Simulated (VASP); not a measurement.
# Ge in VASP: relaxation of the atoms with PBE

Aim: the relaxation of the atoms of Ge with PBE.

Program: VASP 6.6.1. These are calculated values, not measurements. Logs are shortened: lines on timing, memory, paths and dates and some standing lists are left out, and cuts for length are marked.

## Step 1: The cell of the first run

The cell holds a slab with vacuum, 8 atoms: a = 4.074 Å, b = 4.074 Å, c = 26.082 Å, α = 90.00°, β = 90.00°, γ = 90.00°.

## Step 2: Relaxation of the atoms, PBE

Input file INCAR:

```
SYSTEM = Ge
ALGO = Normal ; DIPOL = 0.5 0.5 0.500
EDIFF = 1E-6 ; EDIFFG = -0.01
ENCUT = 520 ; GGA = PE
IBRION = 2 ; IDIPOL = 3
ISIF = 2 ; ISMEAR = -1
KPAR = 4 ; LASPH = .True.
LCHARG = .False. ; LDIPOL = .True.
LREAL = .False. ; LWAVE = .False.
NELM = 60 ; NSW = 60
PREC = Accurate ; SIGMA = 0.02
```

Input file KPOINTS:

```
k-points
0
Gamma
  6 6 1
  0 0 0
```

Input file POSCAR:

```
Ge
1.0
    4.0736070245      0.0000000000      0.0000000000
    0.0000000000      4.0736070245      0.0000000000
    0.0000000000      0.0000000000     26.0817000000
Ge
8
Direct
    0.0000000000      0.2500000000      0.3067291813
    0.5000000000      0.2500000000      0.3619494150
    0.5000000000      0.7500000000      0.4171696494
    0.0000000000      0.7500000000      0.4723898831
    0.0000000000      0.2500000000      0.5276101169
    0.5000000000      0.2500000000      0.5828303512
    0.5000000000      0.7500000000      0.6380505850
    0.0000000000      0.7500000000      0.6932708187
```

Potentials or basis: VASP PAW PBE potentials, release 64 (Ge_d).

The run is started by

```sh
$ cat potpaw_PBE.64/Ge_d/POTCAR > POTCAR
$ mpirun -np 4 vasp_std > vasp.out
```

OUTCAR:

```text
SYSTEM = Ge
   EDIFF = 1E-6
   EDIFFG = -0.01
   ENCUT = 520
   GGA = PE
   IBRION = 2
   ISIF = 2
   ISMEAR = -1
   LASPH = .True.
   LREAL = .False.
   NELM = 60
   NSW = 60
   PREC = Accurate

 ion  position               nearest neighbor table
   1  0.000  0.250  0.307-   2 2.49   2 2.49
   2  0.500  0.250  0.362-   1 2.49   1 2.49   3 2.49   3 2.49
   3  0.500  0.750  0.417-   4 2.49   4 2.49   2 2.49   2 2.49
   4  0.000  0.750  0.472-   3 2.49   3 2.49   5 2.49   5 2.49
   5  0.000  0.250  0.528-   4 2.49   4 2.49   6 2.49   6 2.49
   6  0.500  0.250  0.583-   7 2.49   7 2.49   5 2.49   5 2.49
   7  0.500  0.750  0.638-   8 2.49   8 2.49   6 2.49   6 2.49
   8  0.000  0.750  0.693-   7 2.49   7 2.49

  LATTYP: Found a simple tetragonal cell.
 ALAT       =     4.0736070245
 C/A-ratio  =     6.4026058093

  Lattice vectors:

 A1 = (   4.0736070245,   0.0000000000,   0.0000000000)
 A2 = (   0.0000000000,   4.0736070245,   0.0000000000)
 A3 = (   0.0000000000,   0.0000000000,  26.0817000000)

Analysis of symmetry for initial positions (statically):
=====================================================================
 Subroutine PRICEL returns:
 Original cell was already a primitive cell.

 Routine SETGRP: Setting up the symmetry group for a
 simple tetragonal supercell.

 Subroutine GETGRP returns: Found  8 space group operations
 (whereof  4 operations were pure point group operations)
 out of a pool of 16 trial point group operations.

The static configuration has the point symmetry C_2h.
 The point group associated with its full space group is D_2h.

Analysis of symmetry for dynamics (positions and initial velocities):
=====================================================================
 Subroutine PRICEL returns:
 Original cell was already a primitive cell.

 Routine SETGRP: Setting up the symmetry group for a
 simple tetragonal supercell.

 Subroutine GETGRP returns: Found  8 space group operations
 (whereof  4 operations were pure point group operations)
 out of a pool of 16 trial point group operations.

The dynamic configuration has the point symmetry C_2h.
 The point group associated with its full space group is D_2h.

 Subroutine INISYM returns: Found  8 space group operations
 (whereof  4 operations are pure point group operations),
 and found     1 'primitive' translations

----------------------------------------------------------------------------------------

                                     Primitive cell

  volume of cell :     432.8069

  direct lattice vectors                    reciprocal lattice vectors
     4.073607025  0.000000000  0.000000000     0.245482687  0.000000000  0.000000000
     0.000000000  4.073607025  0.000000000     0.000000000  0.245482687  0.000000000
     0.000000000  0.000000000 26.081700000     0.000000000  0.000000000  0.038341059

  length of vectors
     4.073607025  4.073607025 26.081700000     0.245482687  0.245482687  0.038341059

  position of ions in fractional coordinates (direct lattice)
     0.000000000  0.250000000  0.306729181
     0.500000000  0.250000000  0.361949415
     0.500000000  0.750000000  0.417169649
     0.000000000  0.750000000  0.472389883
     0.000000000  0.250000000  0.527610117
     0.500000000  0.250000000  0.582830351
     0.500000000  0.750000000  0.638050585
     0.000000000  0.750000000  0.693270819

  ion indices of the primitive-cell ions
   primitive index   ion index
                 1           1
                 2           2
                 3           3
                 4           4
                 5           5
                 6           6
                 7           7
                 8           8

----------------------------------------------------------------------------------------

 KPOINTS: k-points

Automatic generation of k-mesh.
 Grid dimensions read from file:
 generate k-points for:    6    6    1

 Generating k-lattice:

  Cartesian coordinates                     Fractional coordinates (reciprocal lattice)
     0.040913781  0.000000000  0.000000000     0.166666667  0.000000000  0.000000000
     0.000000000  0.040913781  0.000000000     0.000000000  0.166666667  0.000000000
     0.000000000  0.000000000  0.038341059     0.000000000  0.000000000  1.000000000

  Length of vectors
     0.040913781  0.040913781  0.038341059

  Shift w.r.t. Gamma in fractional coordinates (k-lattice)
     0.000000000  0.000000000  0.000000000

 Subroutine IBZKPT returns following result:
 ===========================================

 Found     16 irreducible k-points:

 Following reciprocal coordinates:
            Coordinates               Weight
  0.000000  0.000000  0.000000      1.000000
  0.166667  0.000000  0.000000      2.000000
  0.000000  0.166667  0.000000      2.000000
  0.333333  0.000000  0.000000      2.000000
  0.000000  0.333333  0.000000      2.000000
  0.500000  0.000000  0.000000      1.000000
[... 8 lines left out ...]
 -0.333333  0.500000  0.000000      2.000000
  0.500000  0.500000  0.000000      1.000000
   k-points           NKPTS =     16   k-points in BZ     NKDIM =     16   number of bands    NBANDS=     67
   number of dos      NEDOS =    301   number of ions     NIONS =      8
   total plane-waves  NPLWV = 176400
   dimension x,y,z NGX =    30 NGY =   30 NGZ =  196
   dimension x,y,z NGXF=    60 NGYF=   60 NGZF=  392
   ions per type =               8
   NGX,Y,Z   is equivalent  to a cutoff of  12.24, 12.24, 12.49 a.u.
   NGXF,Y,Z  is equivalent  to a cutoff of  24.49, 24.49, 24.99 a.u.
 SYSTEM =  Ge
   PREC   = accura    normal or accurate (medium, high low for compatibility)
   ISTART =      0    job   : 0-new  1-cont  2-samecut
   ICHARG =      2    charge: 1-file 2-atom 10-const
   ISPIN  =      1    spin polarized calculation?
   LNONCOLLINEAR =      F non collinear calculations
   LSORBIT =      F    spin-orbit coupling
   LASPH  =      T    aspherical Exc in radial PAW
   ENCUT  =  520.0 eV  38.22 Ry    6.18 a.u.   7.57  7.57 48.49*2*pi/ulx,y,z
   NELM   =     60;   NELMIN=  2; NELMDL= -5     # of ELM steps
   EDIFF  = 0.1E-05   stopping-criterion for ELM
   LREAL  =      F    real-space projection
   EDIFFG = -.1E-01   stopping-criterion for IOM
   NSW    =     60    number of steps for IOM
   IBRION =      2    ionic relax: 0-MD 1-quasi-New 2-CG
   NFREE  =      1    steps in history (QN), initial steepest desc. (CG)
   ISIF   =      2    stress and relaxation
   ISYM   =      2    0-nonsym 1-usesym 2-fastsym
   POTIM  = 0.5000    time-step for ionic-motion
   TEBEG  =    0.0;   TEEND  =   0.0 temperature during run
   PSTRESS=    0.0 pullay stress
   NELECT =     112.0000    total number of electrons
   NUPDOWN=      -1.0000    fix difference up-down
   EMIN   =  10.00;   EMAX   =-10.00  energy-range for DOS
   EFERMI =   0.00;   METHOD = LEGACY
   ISMEAR =    -1;   SIGMA  =   0.02  broadening in eV -4-tet -1-fermi 0-gaus
   EFERMI_NEDOS =   21; number of points for ismear=-14 and -15
   IALGO  =     38    algorithm
   IMIX   =      4    mixing-type and parameters
     AMIX     =   0.40;   BMIX     =  1.00
     AMIX_MAG =   1.60;   BMIX_MAG =  1.00
  volume/ion in A,a.u.               =      54.10       365.09
  Fermi-wavevector in a.u.,A,eV,Ry     =   1.043237  1.971431 14.807798  1.088342
  Thomas-Fermi vector in A             =   2.177937
   LORBIT       =      0    0 simple, 1 ext, 2 COOP (PROOUT), +10 PAW based schemes
   GGA     = PE    functional components
   LHFCALC =     F    Hartree Fock is set to
   AEXX    =    0.0000 exact exchange contribution
   IVDW    =     0    specifies the selected vdW correction
   LEPSILON=     F    determine dielectric tensor
   LRPA    =     F    only Hartree local field effects (RPA)
 conjugate gradient relaxation of ions
 non-spin polarized calculation
  energy-cutoff  :      520.00
  volume of cell :      432.81
 maximum number of plane-waves:     11709
   NGX = 15   NGY = 15   NGZ = 97

 dipolmoment           0.000000      0.000000      0.000000 electrons x Angstroem

--------------------------------------- Ionic step        1  -------------------------------------------

 number of electron     111.9999880 magnetization

 Free energy of the ion-electron system (eV)
  ---------------------------------------------------
  ext. energy  EPLUGINS =         0.00000000
  ---------------------------------------------------
  free energy    TOTEN  =       -33.20830221 eV

  energy without entropy =      -33.20078600  energy(sigma->0) =      -33.20454410

------------------------ aborting loop because EDIFF is reached ----------------------------------------

  FORCE on cell =-STRESS in cart. coord.  units (eV):
  Direction    XX          YY          ZZ          XY          YZ          ZX
  --------------------------------------------------------------------------------------
  -------------------------------------------------------------------------------------
  Total       -0.1891879     -1.5305451      1.1654323      0.0000000     -0.0000000      0.0000000
  in kB       -0.7003413     -5.6658173      4.3142318      0.0000000     -0.0000000      0.0000000
  external PRESSURE =      -0.6839756 kB  Pullay stress =       0.0000000 kB
[... 107 lines left out ...]
  FREE ENERGIE OF THE ION-ELECTRON SYSTEM (eV)
  ---------------------------------------------------
  free  energy   TOTEN  =       -33.2195712534 eV

  energy  without entropy=      -33.2141123937  energy(sigma->0) =      -33.21684182

[... ionic steps 4 to 14 ...]

--------------------------------------- Ionic step       15  -------------------------------------------

 number of electron     111.9999903 magnetization

------------------------ aborting loop because EDIFF is reached ----------------------------------------

  FORCE on cell =-STRESS in cart. coord.  units (eV):
  Direction    XX          YY          ZZ          XY          YZ          ZX
  --------------------------------------------------------------------------------------
  -------------------------------------------------------------------------------------
  Total       -1.3690441     -1.6766241     -0.0147160      0.0000000      0.0000000      0.0000000
  in kB       -5.0679679     -6.2065769     -0.0544763      0.0000000      0.0000000      0.0000000
  external PRESSURE =      -3.7763403 kB  Pullay stress =       0.0000000 kB
[... 69 lines left out ...]
  energy  without entropy=      -33.2185210293  energy(sigma->0) =      -33.22123060

--------------------------------------- Ionic step       17  -------------------------------------------

 number of electron     111.9999902 magnetization

 dipolmoment           0.000000      0.000000     -0.000000 electrons x Angstroem

 Free energy of the ion-electron system (eV)
  ---------------------------------------------------
  ext. energy  EPLUGINS =         0.00000000
  ---------------------------------------------------
  free energy    TOTEN  =       -33.22396174 eV

  energy without entropy =      -33.21850255  energy(sigma->0) =      -33.22123214

 E-fermi :  -1.0046     XC(G=0):  -4.9786

 val. band max:       -1.0794002274   @ k =   0.0000   0.1667   0.0000
 cond. band min:      -0.9916791863   @ k =   0.3333   0.3333   0.0000
 fundamental gap:      0.0877210410
 Fermi energy:        -1.0046364455

 k-point     1 :       0.0000    0.0000    0.0000
  band No.  band energies     occupation
      1     -25.4348      2.00000
      2     -25.4215      2.00000
      3     -25.4200      2.00000
      4     -25.3941      2.00000
      5     -25.3822      2.00000
      6     -25.3466      2.00000
[... 1109 lines left out ...]
     66       3.8694      0.00000
     67       4.6393      0.00000

------------------------ aborting loop because EDIFF is reached ----------------------------------------

 vacuum level on the upper side and lower side of the slab       (xc-potential included)        -0.100        -0.100

  FORCE on cell =-STRESS in cart. coord.  units (eV):
  Direction    XX          YY          ZZ          XY          YZ          ZX
  --------------------------------------------------------------------------------------
  -------------------------------------------------------------------------------------
  Total       -1.3340730     -1.6988311     -0.0046033      0.0000000      0.0000000      0.0000000
  in kB       -4.9385108     -6.2887833     -0.0170405      0.0000000      0.0000000      0.0000000
  external PRESSURE =      -3.7481115 kB  Pullay stress =       0.0000000 kB

 VOLUME and BASIS-vectors are now :
 -----------------------------------------------------------------------------
  energy-cutoff  :      520.00
  volume of cell :      432.81
      direct lattice vectors                 reciprocal lattice vectors
     4.073607025  0.000000000  0.000000000     0.245482687  0.000000000  0.000000000
     0.000000000  4.073607025  0.000000000     0.000000000  0.245482687  0.000000000
     0.000000000  0.000000000 26.081700000     0.000000000  0.000000000  0.038341059
[... 14 lines left out ...]
  FREE ENERGIE OF THE ION-ELECTRON SYSTEM (eV)
  ---------------------------------------------------
  free  energy   TOTEN  =       -33.2239617350 eV

  energy  without entropy=      -33.2185025521  energy(sigma->0) =      -33.22123214

 reached required accuracy - stopping structural energy minimisation

 vacuum level on the upper side and lower side of the slab         3.913         3.913
```

Run time: 26 min. Hardware: 4 MPI ranks of Intel Xeon Platinum 8488C (Sapphire Rapids), shared host; peak memory 0.66 GiB.

What came out:

| Quantity | Value |
| --- | --- |
| Free energy | -33.2240 eV |
| Energy gained by relaxing | 2.0 meV/atom |
| Ionic steps | 17 |
| Largest force after relaxing | 0.008 eV/Å |
| Band gap on the k mesh | zero (bands 56 and 57 overlap by 0.84 eV) |

Forces on the atoms (eV/Å):
```
Ge   0.000  0.000 -0.007
Ge   0.000  0.000  0.008
Ge   0.000  0.000  0.002
Ge   0.000  0.000  0.005
Ge   0.000  0.000 -0.005
Ge   0.000  0.000 -0.002
Ge   0.000  0.000 -0.008
Ge   0.000  0.000  0.007
```

Step by step:
| step | energy change (eV) | largest force (eV/Å) | pressure (GPa) |
| --- | --- | --- | --- |
| 1 | 0.0000 | 0.2632 | -0.07 |
| 2 | -0.0079 | 0.1677 | -0.14 |
| 3 | -0.0113 | 0.0708 | -0.19 |
| 4 | -0.0113 | 0.0842 | -0.20 |
| 5 | -0.0124 | 0.0554 | -0.21 |
| 6 | -0.0129 | 0.0352 | -0.23 |
| 7 | -0.0130 | 0.0545 | -0.25 |
| 8 | -0.0137 | 0.0456 | -0.27 |
| 9 | -0.0143 | 0.0429 | -0.29 |
| 10 | -0.0151 | 0.0442 | -0.32 |
| 11 | -0.0149 | 0.0666 | -0.41 |
| 12 | -0.0153 | 0.0446 | -0.38 |
| 13 | -0.0155 | 0.0467 | -0.38 |
| 14 | -0.0156 | 0.0123 | -0.38 |
| 15 | -0.0156 | 0.0160 | -0.38 |
| 16 | -0.0156 | 0.0135 | -0.38 |
| 17 | -0.0157 | 0.0082 | -0.37 |

Final structure:
```xyz
8
Lattice="4.0736 0.0000 0.0000 0.0000 4.0736 0.0000 0.0000 0.0000 26.0817" Properties=species:S:1:pos:R:3 pbc="T T T"
Ge    4.0736    1.0184    7.9326
Ge    2.0368    1.0184    9.4222
Ge    2.0368    3.0552   10.8667
Ge    4.0736    3.0552   12.3221
Ge    4.0736    1.0184   13.7596
Ge    2.0368    1.0184   15.2150
Ge    2.0368    3.0552   16.6595
Ge    0.0000    3.0552   18.1491
```

The gap in the log of VASP goes by the Fermi energy; the results here count the filled bands.